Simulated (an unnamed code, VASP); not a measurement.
**GaAs: VASP beside the unnamed code**

Contents of INCAR:

```
SYSTEM = GaAs
PREC     = Accurate       ! precision mode
ENCUT    = 520            ! plane-wave cutoff, eV
EDIFF    = 1E-6           ! SCF threshold, eV
ISMEAR   = -1             ! smearing method
SIGMA    = 0.05           ! smearing width, eV
LREAL    = .FALSE.        ! projectors in reciprocal space
LASPH    = .TRUE.         ! aspherical terms in the spheres
NELM     = 80             ! most SCF steps
ALGO     = Normal         ! electronic algorithm
ISIF     = 2              ! what is computed and relaxed
LWAVE    = .FALSE.        ! write WAVECAR
LCHARG   = .FALSE.        ! write CHGCAR
GGA      = PE             ! functional
NBANDS   = 16             ! bands
```

File KPOINTS:

```
Automatic mesh
0
G
  9 9 9
  0 0 0
```

File POSCAR:

```
GaAs
1.0
    0.0000000000      2.6958900000      2.6958900000
    2.6958900000      0.0000000000      2.6958900000
    2.6958900000      2.6958900000      0.0000000000
Ga As
1 1
Direct
   -0.0143920000      0.0106050000     -0.0042500000
    0.4866050000      0.4974330000      0.5032150000
```

Contents of input.yaml:

```yaml
crystal:
  lattice:
    - [0.0, 2.69589, 2.69589]
    - [2.69589, 0.0, 2.69589]
    - [2.69589, 2.69589, 0.0]
  atoms:
    - { symbol: Ga, position: [-0.014392, 0.010605, -0.00425] }
    - { symbol: As, position: [0.486605, 0.497433, 0.503215] }
hamiltonian:
  xc: pbe
  pseudopotentials: { kind: paw }
kpoints:
  mp_grid: { grid: [9, 9, 9] }
scf:
  occupations: { method: fermi_dirac, width: 0.05 }
output:
  forces: true
  stress: true
  eigenvalues: true
```

Change from the starting cell: atoms moved at random, drawn with an rms of 0.05 Å.

Alike in both runs: task single point; functional PBE; k mesh 9 × 9 × 9; occupations fermi-dirac, width 0.05 eV; no spin polarisation.

```csv
,VASP,unnamed code
version,VASP 6.6.1,unnamed code
potentials or method,"VASP PAW PBE potentials, release 64 (Ga_d, As)",unnamed-code PAW
plane-wave cutoff (eV),520,420
valence electrons in the cell,18,28
```

|  | VASP | unnamed code | unnamed code less VASP |
| --- | --- | --- | --- |
| gap on the k mesh at the Fermi level (eV) | none | none | - |
| pressure (GPa) | 0.2 | 0.1 | -0.17 |
| traceless stress, the component that is largest in VASP (GPa) | 0.06 | 0.06 | -0.001 |
| rms of the force components (eV/Å) | 0.040 | 0.039 | -0.0015 |

Atom by atom the forces differ by 0.002 eV/Å (rms over components). A gap of «none» marks a metal or a gap that the smearing closes. VASP's potentials hold 18 valence electrons a cell and the unnamed code's 28, so a difference there can come from the potentials and not from the codes.

Time and hardware:

- unnamed code: 15 s of wall time on 1 thread of an Intel Xeon at 2.3 GHz, started by `dft run input.yaml --threads 1 --pin off --max-ram 3584MiB --backend cpu --events-out ev --progress --plain --runs-dir out`.

Each time is that of a single run on a shared host, so it is rough. A run may also have computed things that aren't shown. The unnamed code was a development build. These times show the scale of the cost.
